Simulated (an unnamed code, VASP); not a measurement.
Two plane-wave programs on BaTiO3

The input POSCAR:

```
BaTiO3
1.0
    3.9939696187      0.0000000000      0.0000000000
    0.0000000000      3.9939696187      0.0000000000
    0.0000000000      0.0000000000      3.9941038410
Ba Ti O
1 1 3
Direct
    0.0000000000      0.0000000000      0.0000000000
    0.5000000000      0.5000000000      0.5000000000
    0.5066391352      0.4933608648      0.0000000000
    0.5066391352     -0.0066391352      0.5000000000
    0.0066391352      0.4933608648      0.5000000000
```

INCAR.step1

```
PREC     = Accurate       # precision mode
ENCUT    = 520            # plane-wave cutoff, eV
ISMEAR   = 0              # smearing method
SIGMA    = 0.05           # smearing width, eV
LREAL    = F              # projectors in reciprocal space
LASPH    = T              # aspherical terms in the spheres
NELM     = 100            # most SCF steps
NBANDS   = 28             # bands
GGA      = PE             # functional
ALGO     = Normal         # electronic algorithm
EDIFF    = 1E-4           # SCF threshold, eV
LWAVE    = T              # write WAVECAR
LCHARG   = F              # write CHGCAR
```

Contents of INCAR.step2:

```
PREC     = Accurate       # precision mode
ENCUT    = 520            # plane-wave cutoff, eV
EDIFF    = 1E-6           # SCF threshold, eV
ISMEAR   = 0              # smearing method
SIGMA    = 0.05           # smearing width, eV
LREAL    = F              # projectors in reciprocal space
LASPH    = T              # aspherical terms in the spheres
NELM     = 100            # most SCF steps
ALGO     = Normal         # electronic algorithm
ISIF     = 2              # what is computed and relaxed
LWAVE    = F              # write WAVECAR
LCHARG   = F              # write CHGCAR
METAGGA  = R2SCAN         # meta-GGA
LMIXTAU  = T            
NBANDS   = 28             # bands
ISTART   = 1
```

File KPOINTS:

```
Automatic mesh
0
Gamma
  8 8 8
```

Input for the unnamed code:

```yaml
crystal:
  lattice:
    - [3.9939696187, 0.0, 0.0]
    - [0.0, 3.9939696187, 0.0]
    - [0.0, 0.0, 3.994103841]
  atoms:
    - { symbol: Ba, position: [0.0, 0.0, 0.0] }
    - { symbol: Ti, position: [0.5, 0.5, 0.5] }
    - { symbol: O, position: [0.5066391352, 0.4933608648, 0.0] }
    - { symbol: O, position: [0.5066391352, -0.0066391352, 0.5] }
    - { symbol: O, position: [0.0066391352, 0.4933608648, 0.5] }
basis:
  ecutwfc: 500
kpoints:
  mp_grid: { grid: [8, 8, 8] }
hamiltonian:
  xc: r2scan
scf:
  occupations: { method: gaussian, width: 0.05 }
output:
  forces: true
  stress: true
  eigenvalues: true
```

Change from the starting cell: all O atoms moved +0.037 Å, as atom 3 along Cartesian [1 -1 0].

Alike in both runs: task single point; functional r2SCAN; k mesh 8 × 8 × 8; occupations gaussian, width 0.05 eV; no spin polarisation.

```csv
,VASP,unnamed code
version,VASP 6.6.1,unnamed code
potentials or method,"VASP PAW PBE potentials, release 64 (Ba_sv, Ti_sv, O)","scalar-relativistic, plane waves, PAW"
plane-wave cutoff (eV),520,500
valence electrons in the cell,40,40
```

|  | VASP | unnamed code | unnamed code less VASP |
| --- | --- | --- | --- |
| gap on the k mesh at the Fermi level (eV) | 2.17 | 2.19 | +0.023 |
| least direct gap on the mesh (eV) | 2.33 | 2.31 | -0.020 |
| pressure (GPa) | 2.1 | 0.1 | -2.00 |
| traceless stress, the component that is largest in VASP (GPa) | -0.08 | -0.07 | +0.012 |
| rms of the force components (eV/Å) | 0.065 | 0.070 | +0.0047 |

VASP's potentials were made for PBE, not for r2SCAN. Atom by atom the forces differ by 0.013 eV/Å (rms over components). With one functional, cell and mesh, what is left measures potentials, basis and numerics.

Spin-orbit coupling is off throughout.

Time and hardware:

|  | unnamed code | VASP |
| --- | --- | --- |
| wall time | 20 s | not given |
| run on | 1 thread | 1 core |
| processor | Intel Xeon 6975P-C (Granite Rapids) | Intel Xeon 8481C |
| launch command | `dft run input.yaml --threads 1 --pin off --max-ram 2560MiB --backend cpu --events-out ev --progress --plain --runs-dir out` | `mpirun -np 1 vasp_std > vasp.out` |

Each run was timed once on a shared host, so it is rough. A time includes anything else that the run computed. The unnamed code was a development build.
